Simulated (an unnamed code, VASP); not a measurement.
# Two plane-wave programs on Al2O3

The input INCAR:

```
SYSTEM = Al2O3
PREC = Accurate ; ENCUT = 600
EDIFF = 1E-7 ; ISMEAR = 0
SIGMA = 0.02 ; LREAL = .False.
LASPH = .True. ; NELM = 100
ALGO = Normal ; ISIF = 3
LWAVE = .False. ; LCHARG = .False.
GGA = PE ; IBRION = 2
NSW = 100 ; EDIFFG = -0.01
```

File KPOINTS:

```
Automatic mesh
0
Gamma
  4 4 4
  0 0 0
```

POSCAR

```
Al2O3
1.0
   -4.5686009300      4.5686009300      4.5686009300
    4.5686009300     -4.5686009300      4.5686009300
    4.5686009300      4.5686009300     -4.5686009300
Al O
4 6
Direct
    0.7500000000      0.7500000000      0.7500000000
    0.5000000000      0.0000000000      0.7500000000
    0.0000000000      0.7500000000      0.5000000000
    0.7500000000      0.5000000000      0.0000000000
    0.5866950600      0.8366950600      0.7500000000
    0.8366950600      0.7500000000      0.5866950600
    0.7500000000      0.5866950600      0.8366950600
    0.2500000000      0.9133049400      0.6633049400
    0.6633049400      0.2500000000      0.9133049400
    0.9133049400      0.6633049400      0.2500000000
```

Input for the unnamed code:

```yaml
crystal:
  lattice:
    - [-4.56860093, 4.56860093, 4.56860093]
    - [4.56860093, -4.56860093, 4.56860093]
    - [4.56860093, 4.56860093, -4.56860093]
  atoms:
    - { symbol: Al, position: [0.75, 0.75, 0.75] }
    - { symbol: Al, position: [0.5, 0.0, 0.75] }
    - { symbol: Al, position: [0.0, 0.75, 0.5] }
    - { symbol: Al, position: [0.75, 0.5, 0.0] }
    - { symbol: O, position: [0.58669506, 0.83669506, 0.75] }
    - { symbol: O, position: [0.83669506, 0.75, 0.58669506] }
    - { symbol: O, position: [0.75, 0.58669506, 0.83669506] }
    - { symbol: O, position: [0.25, 0.91330494, 0.66330494] }
    - { symbol: O, position: [0.66330494, 0.25, 0.91330494] }
    - { symbol: O, position: [0.91330494, 0.66330494, 0.25] }
basis:
  ecutwfc: 420
kpoints:
  mp_grid: { grid: [4, 4, 4] }
hamiltonian:
  xc: pbe
scf:
  occupations: { method: gaussian, width: 0.02 }
output:
  forces: true
  stress: true
  eigenvalues: true
relax:
  adjacent_minimum: "off"
  f_tol: 0.01
  max_steps: 80
  cell: { stress_tol: 0.05 }
```

Alike in both runs: task relaxation of cell and atoms; functional PBE; k mesh 4 × 4 × 4; occupations gaussian, width 0.02 eV; no spin polarisation.

```csv
,VASP,unnamed code
version,VASP 6.6.1,unnamed code
potentials or method,"VASP PAW PBE potentials, release 64 (Al, O)","scalar-relativistic, plane waves, PAW"
plane-wave cutoff (eV),600,420
valence electrons in the cell,48,48
```

The unnamed code gave:

* gap on the k mesh at the Fermi level, each at its own relaxed structure (eV): 4.02
* relaxed volume (Å³/atom): 43.02
* relaxed length of the cell vector where the two differ most in proportion (Å): 8.237

Task: Estimate VASP's values.

Result: gap on the k mesh at the Fermi level, each at its own relaxed structure (eV): 4.02; relaxed volume (Å³/atom): 41.92; relaxed length of the cell vector where the two differ most in proportion (Å): 8.166.

Cost of the runs:

|  | unnamed code | VASP |
| --- | --- | --- |
| wall time | 151 s | not given |
| run on | 1 thread | 1 core |
| processor | Arm Neoverse V2 | Intel Xeon Platinum 8488C (Sapphire Rapids) |
| launch command | `dft run input.yaml --threads 1 --pin off --max-ram 2560MiB --backend cpu --events-out ev --progress --plain --runs-dir out` | `mpirun -np 1 vasp_std > vasp.out` |

Each run was timed once on a shared host, so it is rough. The unnamed code's time covers its whole relaxation, of 17 steps. The unnamed code was a development build. These times show the scale of the cost.
